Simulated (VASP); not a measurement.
# ZnSe (R3m) in VASP: single point with PBE

Aim: the single point of ZnSe with PBE.

Program: VASP 6.6.1. These are calculated values, not measurements. Logs are shortened: lines on timing, memory, paths and dates and some standing lists are left out, and cuts for length are marked.

## 1. The cell of the first run

The structure is trigonal, space group R3m (No. 160). The conventional cell has a = 3.914 Å, b = 3.914 Å, c = 10.175 Å, α = 90.00°, β = 90.00°, γ = 120.00°. Within 3.2 Å of Zn (site symmetry 3m) lie 4 Se at 2.39 to 2.61 Å. Within 3.2 Å of Se (site symmetry 3m) lie 4 Zn at 2.39 to 2.61 Å.

## 2. Single point, PBE (strained and its atoms moved)

Contents of INCAR:

```
ALGO = Normal ; EDIFF = 1E-6
ENCUT = 500 ; GGA = PE
GGA_COMPAT = False ; ISIF = 2
ISMEAR = 0 ; LASPH = True
LCHARG = False ; LREAL = False
LWAVE = False ; NBANDS = 16
NELM = 120 ; PREC = Accurate
SIGMA = 0.02
```

Contents of KPOINTS:

```
k-points
0
Gamma
  8 8 8
```

Contents of POSCAR:

```
ZnSe
1.0
    0.0000000000      2.7672907140      2.7672907140
    2.7672907140      0.0000000000      2.7672907140
    2.8806427140      2.8806427140     -0.1133520000
Zn Se
1 1
Direct
    0.0030560569      0.0030560569     -0.0091681707
    0.7469439431      0.7469439431      0.7591681707
```

Potentials or basis: VASP PAW PBE potentials, release 64 (Zn, Se).

The run is started by

```console
$ cat potpaw_PBE.64/Zn/POTCAR potpaw_PBE.64/Se/POTCAR > POTCAR
$ mpirun -np 1 vasp_std > vasp.out
```

OUTCAR:

```text
EDIFF = 1E-6
   ENCUT = 500
   GGA = PE
   ISIF = 2
   ISMEAR = 0
   LASPH = True
   LREAL = False
   NELM = 120
   PREC = Accurate

 ion  position               nearest neighbor table
   1  0.003  0.003  0.991-   2 2.39   2 2.39   2 2.39   2 2.61
   2  0.747  0.747  0.759-   1 2.39   1 2.39   1 2.39   1 2.61

  LATTYP: Found a trigonal (rhomboedric) cell.
 ALAT       =     4.0754206614
 COS(alpha) =     0.5389323139

  Lattice vectors:

 A1 = (   2.8806427140,   0.1133520000,  -2.8806427140)
 A2 = (   0.1133520000,   2.8806427140,  -2.8806427140)
 A3 = (   2.8806427140,   2.8806427140,  -0.1133520000)

Analysis of symmetry for initial positions (statically):
=====================================================================
 Subroutine PRICEL returns:
 Original cell was already a primitive cell.

 Routine SETGRP: Setting up the symmetry group for a
 trigonal (rhombohedral) supercell.

 Subroutine GETGRP returns: Found  6 space group operations
 (whereof  6 operations were pure point group operations)
 out of a pool of 12 trial point group operations.

The static configuration has the point symmetry C_3v.

Analysis of symmetry for dynamics (positions and initial velocities):
=====================================================================
 Subroutine PRICEL returns:
 Original cell was already a primitive cell.

 Routine SETGRP: Setting up the symmetry group for a
 trigonal (rhombohedral) supercell.

 Subroutine GETGRP returns: Found  6 space group operations
 (whereof  6 operations were pure point group operations)
 out of a pool of 12 trial point group operations.

The dynamic configuration has the point symmetry C_3v.

 Subroutine INISYM returns: Found  6 space group operations
 (whereof  6 operations are pure point group operations),
 and found     1 'primitive' translations

----------------------------------------------------------------------------------------

                                     Primitive cell

  volume of cell :      44.9874

  direct lattice vectors                    reciprocal lattice vectors
     0.000000000  2.767290714  2.767290714    -0.177195848  0.184168426  0.177195848
     2.767290714  0.000000000  2.767290714     0.184168426 -0.177195848  0.177195848
     2.880642714  2.880642714 -0.113352000     0.170223271  0.170223271 -0.170223271

  length of vectors
     3.913540059  3.913540059  4.075420661     0.310989946  0.310989946  0.294835354

  position of ions in fractional coordinates (direct lattice)
     0.003056057  0.003056057  0.990831829
     0.746943943  0.746943943  0.759168171

  ion indices of the primitive-cell ions
   primitive index   ion index
                 1           1
                 2           2

----------------------------------------------------------------------------------------

 KPOINTS: k-points

Automatic generation of k-mesh.
 Grid dimensions read from file:
 generate k-points for:    8    8    8

 Generating k-lattice:

  Cartesian coordinates                     Fractional coordinates (reciprocal lattice)
    -0.022149481  0.023021053  0.022149481     0.125000000  0.000000000  0.000000000
     0.023021053 -0.022149481  0.022149481     0.000000000  0.125000000  0.000000000
     0.021277909  0.021277909 -0.021277909     0.000000000  0.000000000  0.125000000

  Length of vectors
     0.038873743  0.038873743  0.036854419

  Shift w.r.t. Gamma in fractional coordinates (k-lattice)
     0.000000000  0.000000000  0.000000000

 Subroutine IBZKPT returns following result:
 ===========================================

 Found     65 irreducible k-points:

 Following reciprocal coordinates:
            Coordinates               Weight
  0.000000  0.000000  0.000000      1.000000
  0.125000  0.000000 -0.000000      6.000000
  0.250000  0.000000 -0.000000      6.000000
  0.375000  0.000000 -0.000000      6.000000
  0.500000  0.000000 -0.000000      3.000000
  0.125000  0.125000 -0.000000      6.000000
[... 16 lines left out ...]
  0.250000  0.000000  0.125000      6.000000
  0.375000  0.000000  0.125000      6.000000
 [... further k-points ...]
   k-points           NKPTS =     65   k-points in BZ     NKDIM =     65   number of bands    NBANDS=     16
   number of dos      NEDOS =    301   number of ions     NIONS =      2
   total plane-waves  NPLWV =  27000
   dimension x,y,z NGX =    30 NGY =   30 NGZ =   30
   dimension x,y,z NGXF=    60 NGYF=   60 NGZF=   60
   ions per type =               1   1
   NGX,Y,Z   is equivalent  to a cutoff of  12.74, 12.74, 12.24 a.u.
   NGXF,Y,Z  is equivalent  to a cutoff of  25.49, 25.49, 24.48 a.u.
 SYSTEM =  unknown system
   PREC   = accura    normal or accurate (medium, high low for compatibility)
   ISTART =      0    job   : 0-new  1-cont  2-samecut
   ICHARG =      2    charge: 1-file 2-atom 10-const
   ISPIN  =      1    spin polarized calculation?
   LNONCOLLINEAR =      F non collinear calculations
   LSORBIT =      F    spin-orbit coupling
   LASPH  =      T    aspherical Exc in radial PAW
   ENCUT  =  500.0 eV  36.75 Ry    6.06 a.u.   7.14  7.14  7.43*2*pi/ulx,y,z
   NELM   =    120;   NELMIN=  2; NELMDL= -5     # of ELM steps
   EDIFF  = 0.1E-05   stopping-criterion for ELM
   LREAL  =      F    real-space projection
   EDIFFG = 0.1E-04   stopping-criterion for IOM
   NSW    =      0    number of steps for IOM
   IBRION =     -1    ionic relax: 0-MD 1-quasi-New 2-CG
   NFREE  =      0    steps in history (QN), initial steepest desc. (CG)
   ISIF   =      2    stress and relaxation
   ISYM   =      2    0-nonsym 1-usesym 2-fastsym
   POTIM  = 0.5000    time-step for ionic-motion
   TEBEG  =    0.0;   TEEND  =   0.0 temperature during run
   PSTRESS=    0.0 pullay stress
   NELECT =      18.0000    total number of electrons
   NUPDOWN=      -1.0000    fix difference up-down
   EMIN   =  10.00;   EMAX   =-10.00  energy-range for DOS
   EFERMI =   0.00;   METHOD = LEGACY
   ISMEAR =     0;   SIGMA  =   0.02  broadening in eV -4-tet -1-fermi 0-gaus
   EFERMI_NEDOS =   21; number of points for ismear=-14 and -15
   IALGO  =     38    algorithm
   IMIX   =      4    mixing-type and parameters
     AMIX     =   0.40;   BMIX     =  1.00
     AMIX_MAG =   1.60;   BMIX_MAG =  1.00
  volume/ion in A,a.u.               =      22.49       151.79
  Fermi-wavevector in a.u.,A,eV,Ry     =   1.206337  2.279647 19.799877  1.455250
  Thomas-Fermi vector in A             =   2.342008
   LORBIT       =      0    0 simple, 1 ext, 2 COOP (PROOUT), +10 PAW based schemes
   GGA     = PE    functional components
   LHFCALC =     F    Hartree Fock is set to
   AEXX    =    0.0000 exact exchange contribution
   IVDW    =     0    specifies the selected vdW correction
   LEPSILON=     F    determine dielectric tensor
   LRPA    =     F    only Hartree local field effects (RPA)
 non-spin polarized calculation
 Gauss-broadening in eV      SIGMA  =   0.02
  energy-cutoff  :      500.00
  volume of cell :       44.99
 maximum number of plane-waves:      1153
 NGX is ok and might be reduce to    30
   NGX = 15   NGY = 15   NGZ = 15

 number of electron      17.9999997 magnetization

 Free energy of the ion-electron system (eV)
  ---------------------------------------------------
  ext. energy  EPLUGINS =         0.00000000
  ---------------------------------------------------
  free energy    TOTEN  =        -5.94317796 eV

  energy without entropy =       -5.94317796  energy(sigma->0) =       -5.94317796

 E-fermi :   1.8484     XC(G=0):  -9.3686

 val. band max:        1.7568235256   @ k =   0.0000   0.0000   0.0000
 cond. band min:       3.0694259098   @ k =   0.0000   0.0000   0.0000
 fundamental gap:      1.3126023842
 Fermi energy:         1.8484237560

 k-point     1 :       0.0000    0.0000    0.0000
  band No.  band energies     occupation
      1     -11.6521      2.00000
      2      -4.9404      2.00000
      3      -4.9404      2.00000
      4      -4.8452      2.00000
      5      -4.5208      2.00000
      6      -4.5208      2.00000
[... 8 lines left out ...]
     15      13.2379      0.00000
     16      13.2379      0.00000

 k-point     2 :       0.1250    0.0000   -0.0000
  band No.  band energies     occupation
      1     -11.5434      2.00000
      2      -4.9368      2.00000
      3      -4.9193      2.00000
      4      -4.8284      2.00000
      5      -4.5238      2.00000
      6      -4.5225      2.00000
[... 8 lines left out ...]
     15      12.4935      0.00000
     16      12.7787      0.00000

 k-point     3 :       0.2500    0.0000   -0.0000
  band No.  band energies     occupation
      1     -11.2599      2.00000
      2      -4.8940      2.00000
      3      -4.8709      2.00000
      4      -4.7866      2.00000
      5      -4.5241      2.00000
      6      -4.5214      2.00000
[... 8 lines left out ...]
     15      12.3165      0.00000
     16      12.4807      0.00000

 k-point     4 :       0.3750    0.0000   -0.0000
  band No.  band energies     occupation
      1     -10.9393      2.00000
      2      -4.8295      2.00000
      3      -4.8068      2.00000
      4      -4.6511      2.00000
      5      -4.5104      2.00000
      6      -4.5098      2.00000
[... 8 lines left out ...]
     15      13.0545      0.00000
     16      13.6024      0.00000
[... 324 lines left out ...]
 k-point    22 :       0.0000    0.0000    0.1250
  band No.  band energies     occupation
      1     -11.5661      2.00000
      2      -4.9300      2.00000
      3      -4.9300      2.00000
      4      -4.8337      2.00000
      5      -4.5205      2.00000
      6      -4.5205      2.00000
[... 8 lines left out ...]
     15      12.6551      0.00000
     16      12.6551      0.00000

 k-point    23 :       0.2500    0.0000    0.1250
  band No.  band energies     occupation
      1     -11.2766      2.00000
      2      -4.9248      2.00000
      3      -4.8606      2.00000
      4      -4.7801      2.00000
      5      -4.5421      2.00000
      6      -4.5089      2.00000
[... 8 lines left out ...]
     15      13.2511      0.00000
     16      13.5762      0.00000

 k-point    24 :       0.3750    0.0000    0.1250
  band No.  band energies     occupation
      1     -10.9617      2.00000
      2      -4.8374      2.00000
      3      -4.8147      2.00000
      4      -4.6987      2.00000
      5      -4.5247      2.00000
      6      -4.5003      2.00000
[... 8 lines left out ...]
     15      13.3043      0.00000
     16      14.2007      0.00000

 [... further k-points ...]

------------------------ aborting loop because EDIFF is reached ----------------------------------------

  FORCE on cell =-STRESS in cart. coord.  units (eV):
  Direction    XX          YY          ZZ          XY          YZ          ZX
  --------------------------------------------------------------------------------------
  -------------------------------------------------------------------------------------
  Total        1.1460094      1.1460094      1.1460094     -0.7652093      0.7652093      0.7652093
  in kB       40.8139014     40.8139014     40.8139014    -27.2521143     27.2521143     27.2521143
  external PRESSURE =      40.8139014 kB  Pullay stress =       0.0000000 kB

 VOLUME and BASIS-vectors are now :
 -----------------------------------------------------------------------------
  energy-cutoff  :      500.00
  volume of cell :       44.99
      direct lattice vectors                 reciprocal lattice vectors
     0.000000000  2.767290714  2.767290714    -0.177195848  0.184168426  0.177195848
     2.767290714  0.000000000  2.767290714     0.184168426 -0.177195848  0.177195848
     2.880642714  2.880642714 -0.113352000     0.170223271  0.170223271 -0.170223271

 POSITION                                       TOTAL-FORCE (eV/Angst)
 -----------------------------------------------------------------------------------
      2.86269      2.86269     -0.09540         0.331846      0.331846     -0.331846
      4.25390      4.25390      4.04797        -0.331846     -0.331846      0.331846
 -----------------------------------------------------------------------------------
    total drift:                                0.000180      0.000180     -0.000183

  FREE ENERGIE OF THE ION-ELECTRON SYSTEM (eV)
  ---------------------------------------------------
  free  energy   TOTEN  =        -5.9431779602 eV

  energy  without entropy=       -5.9431779602  energy(sigma->0) =       -5.94317796
```

Wall time 18 s (1 thread of Intel Xeon 6975P-C (Granite Rapids), shared host); peak memory 0.19 GiB.

Results:

```
Free energy            : -5.9432 eV
Pressure               : 4.1 GPa
Largest force          : 0.575 eV/Å
Band gap on the k mesh : 1.31 eV, direct
```

Forces on the atoms (eV/Å):
```
Zn   0.332  0.332 -0.332
Se  -0.332 -0.332  0.332
```

Levels at points of the mesh, in eV from the valence-band top:
```
           k point  band 7  band 8  band 9  band 10  band 11  band 12
(0.00, 0.00, 0.00)   -0.19    0.00    0.00     1.31     5.28     6.05
(0.50, 0.00, 0.00)   -5.41   -1.08   -0.93     2.45     5.88     6.74
(0.50, 0.50, 0.00)   -4.87   -2.39   -2.12     2.88     3.47    10.35
(0.00, 0.00, 0.50)   -5.14   -0.68   -0.68     2.78     6.51     6.51
```

Caveat: the cell differs from its parent crystal (strained and its atoms moved).
